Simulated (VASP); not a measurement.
# BaO (Fm-3m) in VASP: notebook

Aim: see how the results for BaO move with the level of theory and the settings. Levels: PBEsol, PBE. Tasks: single point.

Everything below comes from runs of VASP 6.6.1. Logs are shortened: lines on timing, memory, paths and dates and some standing lists are left out, and cuts for length are marked.

### 1 The cell of the first run

It takes space group Fm-3m (No. 225, cubic). Conventional cell: a = 5.500 Å, b = 5.500 Å, c = 5.500 Å, α = 90.00°, β = 90.00°, γ = 90.00°. Ba (site symmetry m-3m) has 6 O at 2.75 Å within 3.6 Å. Within 3.6 Å of O (site symmetry m-3m) lie 6 Ba at 2.75 Å.

### 2 Single point, PBEsol

The input, INCAR:

```
SYSTEM = BaO
ALGO     = Normal         ! electronic algorithm
EDIFF    = 1E-6           ! SCF threshold, eV
ENCUT    = 600            ! plane-wave cutoff, eV
GGA      = PS             ! functional
GGA_COMPAT= .False.      
ISIF     = 2              ! what is computed and relaxed
ISMEAR   = -1             ! smearing method
LASPH    = .True.         ! aspherical terms in the spheres
LCHARG   = .True.         ! write CHGCAR
LELF     = .True.         ! ELF
LREAL    = .False.        ! projectors in reciprocal space
LVHAR    = .True.       
LWAVE    = .False.        ! write WAVECAR
NBANDS   = 15             ! bands
NELM     = 120            ! most SCF steps
PREC     = Accurate       ! precision mode
SIGMA    = 0.05           ! smearing width, eV
```

The input, KPOINTS:

```
k-points
0
Gamma
  6 6 6
  0 0 0
```

The input, POSCAR:

```
BaO
1.0
    0.0000000000      2.7500000000      2.7500000000
    2.7500000000      0.0000000000      2.7500000000
    2.7500000000      2.7500000000      0.0000000000
Ba O
1 1
Direct
    0.0000000000      0.0000000000      0.0000000000
    0.5000000000      0.5000000000      0.5000000000
```

Potentials or basis: VASP PAW PBE potentials, release 64 (Ba_sv, O).

Started as:

```sh
$ cat potpaw_PBE.64/Ba_sv/POTCAR potpaw_PBE.64/O/POTCAR > POTCAR
$ mpirun -np 1 vasp_std > vasp.out
```

OUTCAR:

```text
SYSTEM = BaO
   EDIFF = 1E-6
   ENCUT = 600
   GGA = PS
   ISIF = 2
   ISMEAR = -1
   LASPH = .True.
   LREAL = .False.
   NELM = 120
   PREC = Accurate

 ion  position               nearest neighbor table
   1  0.000  0.000  0.000-   2 2.75   2 2.75   2 2.75   2 2.75   2 2.75   2 2.75
   2  0.500  0.500  0.500-   1 2.75   1 2.75   1 2.75   1 2.75   1 2.75   1 2.75

  LATTYP: Found a face centered cubic cell.
 ALAT       =     5.5000000000

  Lattice vectors:

 A1 = (   0.0000000000,   2.7500000000,   2.7500000000)
 A2 = (   2.7500000000,   0.0000000000,   2.7500000000)
 A3 = (   2.7500000000,   2.7500000000,   0.0000000000)

Analysis of symmetry for initial positions (statically):
=====================================================================
 Subroutine PRICEL returns:
 Original cell was already a primitive cell.

 Routine SETGRP: Setting up the symmetry group for a
 face centered cubic supercell.

 Subroutine GETGRP returns: Found 48 space group operations
 (whereof 48 operations were pure point group operations)
 out of a pool of 48 trial point group operations.

The static configuration has the point symmetry O_h .

Analysis of symmetry for dynamics (positions and initial velocities):
=====================================================================
 Subroutine PRICEL returns:
 Original cell was already a primitive cell.

 Routine SETGRP: Setting up the symmetry group for a
 face centered cubic supercell.

 Subroutine GETGRP returns: Found 48 space group operations
 (whereof 48 operations were pure point group operations)
 out of a pool of 48 trial point group operations.

The dynamic configuration has the point symmetry O_h .

 Subroutine INISYM returns: Found 48 space group operations
 (whereof 48 operations are pure point group operations),
 and found     1 'primitive' translations

----------------------------------------------------------------------------------------

                                     Primitive cell

  volume of cell :      41.5938

  direct lattice vectors                    reciprocal lattice vectors
     0.000000000  2.750000000  2.750000000    -0.181818182  0.181818182  0.181818182
     2.750000000  0.000000000  2.750000000     0.181818182 -0.181818182  0.181818182
     2.750000000  2.750000000  0.000000000     0.181818182  0.181818182 -0.181818182

  length of vectors
     3.889087297  3.889087297  3.889087297     0.314918329  0.314918329  0.314918329

  position of ions in fractional coordinates (direct lattice)
     0.000000000  0.000000000  0.000000000
     0.500000000  0.500000000  0.500000000

  ion indices of the primitive-cell ions
   primitive index   ion index
                 1           1
                 2           2

----------------------------------------------------------------------------------------

 KPOINTS: k-points

Automatic generation of k-mesh.
 Grid dimensions read from file:
 generate k-points for:    6    6    6

 Generating k-lattice:

  Cartesian coordinates                     Fractional coordinates (reciprocal lattice)
    -0.030303030  0.030303030  0.030303030     0.166666667  0.000000000  0.000000000
     0.030303030 -0.030303030  0.030303030     0.000000000  0.166666667  0.000000000
     0.030303030  0.030303030 -0.030303030     0.000000000  0.000000000  0.166666667

  Length of vectors
     0.052486388  0.052486388  0.052486388

  Shift w.r.t. Gamma in fractional coordinates (k-lattice)
     0.000000000  0.000000000  0.000000000

 Subroutine IBZKPT returns following result:
 ===========================================

 Found     16 irreducible k-points:

 Following reciprocal coordinates:
            Coordinates               Weight
  0.000000  0.000000  0.000000      1.000000
  0.166667  0.000000  0.000000      8.000000
  0.333333  0.000000  0.000000      8.000000
  0.500000  0.000000  0.000000      4.000000
  0.166667  0.166667  0.000000      6.000000
  0.333333  0.166667  0.000000     24.000000
[... 8 lines left out ...]
 -0.333333  0.333333  0.166667     24.000000
 -0.333333  0.500000  0.166667     12.000000
   k-points           NKPTS =     16   k-points in BZ     NKDIM =     16   number of bands    NBANDS=     15
   number of dos      NEDOS =    301   number of ions     NIONS =      2
   total plane-waves  NPLWV =  32768
   dimension x,y,z NGX =    32 NGY =   32 NGZ =   32
   dimension x,y,z NGXF=    64 NGYF=   64 NGZF=   64
   ions per type =               1   1
   NGX,Y,Z   is equivalent  to a cutoff of  13.68, 13.68, 13.68 a.u.
   NGXF,Y,Z  is equivalent  to a cutoff of  27.36, 27.36, 27.36 a.u.
 SYSTEM =  BaO
   PREC   = accura    normal or accurate (medium, high low for compatibility)
   ISTART =      0    job   : 0-new  1-cont  2-samecut
   ICHARG =      2    charge: 1-file 2-atom 10-const
   ISPIN  =      1    spin polarized calculation?
   LNONCOLLINEAR =      F non collinear calculations
   LSORBIT =      F    spin-orbit coupling
   LASPH  =      T    aspherical Exc in radial PAW
   ENCUT  =  600.0 eV  44.10 Ry    6.64 a.u.   7.77  7.77  7.77*2*pi/ulx,y,z
   NELM   =    120;   NELMIN=  2; NELMDL= -5     # of ELM steps
   EDIFF  = 0.1E-05   stopping-criterion for ELM
   LREAL  =      F    real-space projection
   EDIFFG = 0.1E-04   stopping-criterion for IOM
   NSW    =      0    number of steps for IOM
   IBRION =     -1    ionic relax: 0-MD 1-quasi-New 2-CG
   NFREE  =      0    steps in history (QN), initial steepest desc. (CG)
   ISIF   =      2    stress and relaxation
   ISYM   =      2    0-nonsym 1-usesym 2-fastsym
   POTIM  = 0.5000    time-step for ionic-motion
   TEBEG  =    0.0;   TEEND  =   0.0 temperature during run
   PSTRESS=    0.0 pullay stress
   NELECT =      16.0000    total number of electrons
   NUPDOWN=      -1.0000    fix difference up-down
   EMIN   =  10.00;   EMAX   =-10.00  energy-range for DOS
   EFERMI =   0.00;   METHOD = LEGACY
   ISMEAR =    -1;   SIGMA  =   0.05  broadening in eV -4-tet -1-fermi 0-gaus
   EFERMI_NEDOS =   21; number of points for ismear=-14 and -15
   IALGO  =     38    algorithm
   IMIX   =      4    mixing-type and parameters
     AMIX     =   0.40;   BMIX     =  1.00
     AMIX_MAG =   1.60;   BMIX_MAG =  1.00
  volume/ion in A,a.u.               =      20.80       140.34
  Fermi-wavevector in a.u.,A,eV,Ry     =   1.190617  2.249940 19.287200  1.417569
  Thomas-Fermi vector in A             =   2.326698
   LORBIT       =      0    0 simple, 1 ext, 2 COOP (PROOUT), +10 PAW based schemes
   GGA     = PS    functional components
   LHFCALC =     F    Hartree Fock is set to
   AEXX    =    0.0000 exact exchange contribution
   IVDW    =     0    specifies the selected vdW correction
   LEPSILON=     F    determine dielectric tensor
   LRPA    =     F    only Hartree local field effects (RPA)
 non-spin polarized calculation
  energy-cutoff  :      600.00
  volume of cell :       41.59
 maximum number of plane-waves:      1411
   NGX = 15   NGY = 15   NGZ = 15

 number of electron      15.9999997 magnetization

 Free energy of the ion-electron system (eV)
  ---------------------------------------------------
  ext. energy  EPLUGINS =         0.00000000
  ---------------------------------------------------
  free energy    TOTEN  =       -12.39731495 eV

  energy without entropy =      -12.39731494  energy(sigma->0) =      -12.39731494

 E-fermi :   2.7588     XC(G=0):  -9.9533

 val. band max:        1.8579721753   @ k =   0.5000   0.5000   0.0000
 cond. band min:       3.6483576109   @ k =   0.5000   0.5000   0.0000
 fundamental gap:      1.7903854356
 Fermi energy:         2.7588419622

 k-point     1 :       0.0000    0.0000    0.0000
  band No.  band energies     occupation
      1     -23.9908      2.00000
      2     -13.1370      2.00000
      3      -8.4367      2.00000
      4      -8.4367      2.00000
      5      -8.4367      2.00000
      6       1.4466      2.00000
      7       1.4466      2.00000
      8       1.4466      2.00000
      9       5.3101      0.00000
     10       6.4738      0.00000
     11       6.4738      0.00000
     12       6.4738      0.00000
     13       8.8159      0.00000
     14       8.8159      0.00000
     15      11.6226      0.00000

 k-point     2 :       0.1667    0.0000    0.0000
  band No.  band energies     occupation
      1     -23.9217      2.00000
      2     -13.3364      2.00000
      3      -8.5005      2.00000
      4      -8.4697      2.00000
      5      -8.4697      2.00000
      6       0.8775      2.00000
      7       1.0953      2.00000
      8       1.0953      2.00000
      9       6.1781      0.00000
     10       6.5412      0.00000
     11       6.9983      0.00000
     12       6.9983      0.00000
     13       9.5292      0.00000
     14       9.5292      0.00000
     15      13.2933      0.00000

 k-point     3 :       0.3333    0.0000    0.0000
  band No.  band energies     occupation
      1     -23.7779      2.00000
      2     -13.7369      2.00000
      3      -8.6139      2.00000
      4      -8.5331      2.00000
      5      -8.5331      2.00000
      6       0.0529      2.00000
      7       0.5069      2.00000
      8       0.5069      2.00000
      9       6.4112      0.00000
     10       8.2668      0.00000
     11       8.2668      0.00000
     12       8.7384      0.00000
     13      11.1183      0.00000
     14      11.1183      0.00000
     15      15.7072      0.00000

 k-point     4 :       0.5000    0.0000    0.0000
  band No.  band energies     occupation
      1     -23.7028      2.00000
      2     -13.9379      2.00000
      3      -8.6643      2.00000
      4      -8.5637      2.00000
      5      -8.5637      2.00000
      6      -0.2872      2.00000
      7       0.2522      2.00000
      8       0.2522      2.00000
      9       6.7354      0.00000
     10       9.0622      0.00000
     11       9.0622      0.00000
     12       9.9762      0.00000
     13      12.5484      0.00000
     14      12.5484      0.00000
     15      15.2641      0.00000
[... 163 lines left out ...]
 k-point    14 :       0.5000    0.3333    0.1667
  band No.  band energies     occupation
      1     -23.6895      2.00000
      2     -13.6358      2.00000
      3      -9.1717      2.00000
      4      -9.1298      2.00000
      5      -8.5902      2.00000
      6       0.5105      2.00000
      7       0.7549      2.00000
      8       1.4725      2.00000
      9       5.3810      0.00000
     10       7.9204      0.00000
     11       9.0590      0.00000
     12       9.7840      0.00000
     13      11.2267      0.00000
     14      13.0180      0.00000
     15      14.7350      0.00000

 k-point    15 :      -0.3333    0.3333    0.1667
  band No.  band energies     occupation
      1     -23.6417      2.00000
      2     -13.6598      2.00000
      3      -9.3652      2.00000
      4      -9.3539      2.00000
      5      -8.5293      2.00000
      6       0.3110      2.00000
      7       1.2465      2.00000
      8       1.2670      2.00000
      9       6.5242      0.00000
     10       6.7729      0.00000
     11       9.2861      0.00000
     12      10.4993      0.00000
     13      11.9123      0.00000
     14      13.7486      0.00000
     15      14.4158      0.00000

 k-point    16 :      -0.3333    0.5000    0.1667
  band No.  band energies     occupation
      1     -23.6225      2.00000
      2     -13.5007      2.00000
      3      -9.8293      2.00000
      4      -9.3441      2.00000
      5      -8.6503      2.00000
      6       0.7023      2.00000
      7       1.5854      2.00000
      8       1.7285      2.00000
      9       4.9955      0.00000
     10       8.0105      0.00000
     11       8.5814      0.00000
     12      11.5101      0.00000
     13      11.7930      0.00000
     14      13.9751      0.00000
     15      14.2799      0.00000

------------------------ aborting loop because EDIFF is reached ----------------------------------------

  FORCE on cell =-STRESS in cart. coord.  units (eV):
  Direction    XX          YY          ZZ          XY          YZ          ZX
  --------------------------------------------------------------------------------------
  -------------------------------------------------------------------------------------
  Total        0.3556447      0.3556447      0.3556447      0.0000000     -0.0000000      0.0000000
  in kB       13.6993164     13.6993164     13.6993164      0.0000000     -0.0000000      0.0000000
  external PRESSURE =      13.6993164 kB  Pullay stress =       0.0000000 kB

 VOLUME and BASIS-vectors are now :
 -----------------------------------------------------------------------------
  energy-cutoff  :      600.00
  volume of cell :       41.59
      direct lattice vectors                 reciprocal lattice vectors
     0.000000000  2.750000000  2.750000000    -0.181818182  0.181818182  0.181818182
     2.750000000  0.000000000  2.750000000     0.181818182 -0.181818182  0.181818182
     2.750000000  2.750000000  0.000000000     0.181818182  0.181818182 -0.181818182

 POSITION                                       TOTAL-FORCE (eV/Angst)
 -----------------------------------------------------------------------------------
      0.00000      0.00000      0.00000        -0.000000     -0.000000     -0.000000
      2.75000      2.75000      2.75000         0.000000      0.000000      0.000000
 -----------------------------------------------------------------------------------
    total drift:                                0.000000     -0.000000      0.000000

  FREE ENERGIE OF THE ION-ELECTRON SYSTEM (eV)
  ---------------------------------------------------
  free  energy   TOTEN  =       -12.3973149452 eV

  energy  without entropy=      -12.3973149442  energy(sigma->0) =      -12.39731494
```

Wall time 16 s (1 thread of Intel Xeon 8259CL, shared host); peak memory 0.18 GiB.

What came out:

```
Free energy            : -12.3973 eV
Pressure               : 1.4 GPa
Band gap on the k mesh : 1.79 eV, direct
```

Caveat: the PAW data sets were made with another functional, which shifts forces and pressure a little; spin-orbit coupling is left out, which moves the levels of the heavy elements.

### 3 Single point, PBEsol, non-collinear spin, zero start, spin-orbit coupling

The input, INCAR:

```
ALGO     = Normal         # electronic algorithm
EDIFF    = 1E-6           # SCF threshold, eV
ENCUT    = 600            # plane-wave cutoff, eV
GGA      = PS             # functional
GGA_COMPAT= F            
ISIF     = 2              # what is computed and relaxed
ISMEAR   = -1             # smearing method
LASPH    = T              # aspherical terms in the spheres
LCHARG   = F              # write CHGCAR
LORBIT   = 11             # projections on sites
LORBMOM  = T            
LREAL    = F              # projectors in reciprocal space
LSORBIT  = T              # spin-orbit coupling
LWAVE    = F              # write WAVECAR
MAGMOM   = 0 0 0 0 0 0    # initial moments
NBANDS   = 28             # bands
NELM     = 200            # most SCF steps
PREC     = Accurate       # precision mode
SIGMA    = 0.05           # smearing width, eV
```

The input, KPOINTS:

```
k-points
0
Gamma
  6 6 6
```

POSCAR is that of step 2.

Potentials or basis: VASP PAW PBE potentials, release 64 (Ba_sv, O).

Started as:

```sh
$ cat potpaw_PBE.64/Ba_sv/POTCAR potpaw_PBE.64/O/POTCAR > POTCAR
$ mpirun -np 1 vasp_ncl > vasp.out
```

It took 86 s on 1 thread of Intel Xeon 8259CL, shared host; peak memory 0.31 GiB.

The run converged. Its results:

```
Free energy                                           : -12.5941 eV
Pressure                                              : 1.4 GPa
Net moment                                            : 0.00 μB per cell
Valence electrons inside the program's atomic spheres : Ba 7.98; O 4.92
```

Moments on the atoms (μB; x, y, z):
```
Ba  0.00 0.00 0.00
O   0.00 0.00 0.00
```

Caveat: the PAW data sets were made with another functional, which shifts forces and pressure a little.

### 4 Single point, PBE

The input, INCAR:

```
PREC = Accurate
ENCUT = 600
EDIFF = 1E-6
ISMEAR = -1
SIGMA = 0.05
LREAL = F
LASPH = T
NELM = 120
ALGO = Normal
ISIF = 2
LWAVE = F
LCHARG = T
GGA = PE
LELF = T
LVHAR = T
NBANDS = 15
GGA_COMPAT = F
```

The input, KPOINTS:

```
Automatic mesh
0
Gamma
  6 6 6
```

POSCAR is that of step 3.

Started as:

```sh
$ cat potpaw_PBE.64/Ba_sv/POTCAR potpaw_PBE.64/O/POTCAR > POTCAR
$ mpirun -np 1 vasp_std > vasp.out
```

It used 9.9 s of CPU time on 1 thread of Intel Xeon 6455B (shared host).

It converged, with:

```
Free energy            : -11.7721 eV
Pressure               : 4.8 GPa
Band gap on the k mesh : 1.90 eV, direct
```

Levels at points of the mesh, in eV from the valence-band top:
```csv
k point,band 5,band 6,band 7,band 8,band 9,band 10,band 11,band 12
"(0.00, 0.00, 0.00)",-10.39,-0.40,-0.40,-0.40,3.63,4.67,4.67,4.67
"(0.50, 0.00, 0.00)",-10.51,-2.08,-1.58,-1.58,4.94,7.21,7.21,8.30
"(0.50, 0.50, 0.00)",-11.01,-0.19,-0.19,0.00,1.90,6.05,8.98,9.52
```

Caveat: spin-orbit coupling is left out, which moves the levels of the heavy elements. A k mesh can miss the band edges.

### 5 Single point, PBE

The input, INCAR:

```
SYSTEM = BaO
  PREC = Accurate
  ENCUT = 600
  EDIFF = 1E-6
  ISMEAR = -1
  SIGMA = 0.05
  LREAL = .FALSE.
  LASPH = .TRUE.
  NELM = 120
  ALGO = Normal
  ISIF = 2
  LWAVE = .FALSE.
  LCHARG = .FALSE.
  GGA = PE
  NBANDS = 15
  GGA_COMPAT = .FALSE.
```

The input, KPOINTS:

```
regular mesh
0
G
  6 6 6
  0 0 0
```

POSCAR is that of step 4.

Started as:

```sh
$ cat potpaw_PBE.64/Ba_sv/POTCAR potpaw_PBE.64/O/POTCAR > POTCAR
$ mpirun -np 1 vasp_std > vasp.out
```

It took 17 s on 1 thread of Intel Xeon Platinum 8375C at 2.90GHz (Ice Lake), shared host; peak memory 0.18 GiB.

Results (log left out):

```
Free energy            : -11.7721 eV
Pressure               : 4.8 GPa
Band gap on the k mesh : 1.90 eV, direct
```

Levels at points of the mesh, in eV from the valence-band top:
```csv
k point,band 5,band 6,band 7,band 8,band 9,band 10,band 11,band 12
"(0.00, 0.00, 0.00)",-10.39,-0.40,-0.40,-0.40,3.63,4.67,4.67,4.67
"(0.50, 0.00, 0.00)",-10.51,-2.08,-1.58,-1.58,4.94,7.21,7.21,8.30
"(0.50, 0.50, 0.00)",-11.01,-0.19,-0.19,0.00,1.90,6.05,8.98,9.52
```

Caveat: spin-orbit coupling is left out, which moves the levels of the heavy elements. As with any semilocal functional, this PBE gap is likely too small.

### 6 The runs side by side

```csv
level,spin,gap on the mesh (eV),pressure (GPa)
PBEsol,off,1.79,1.4
PBEsol,"non-collinear, zero start, SOC",-,1.4
PBE,off,1.90,4.8
```

Alike in all rows: task single point; potentials or basis VASP PAW PBE potentials, release 64 (Ba_sv, O); cell as given; k mesh 6 × 6 × 6; cutoff (eV) 600; smearing fermi-dirac 0.05 eV.

The pressure there spans 1.4 GPa (PBEsol) to 4.8 GPa (PBE); a positive pressure means that this level wants a larger cell, a negative one a smaller.

Caveats: the PAW data sets were made with another functional, which shifts forces and pressure a little (some runs); spin-orbit coupling is left out, which moves the levels of the heavy elements (some runs).

Total energies depend on the potentials used, so only differences within one code and one set of settings carry meaning.
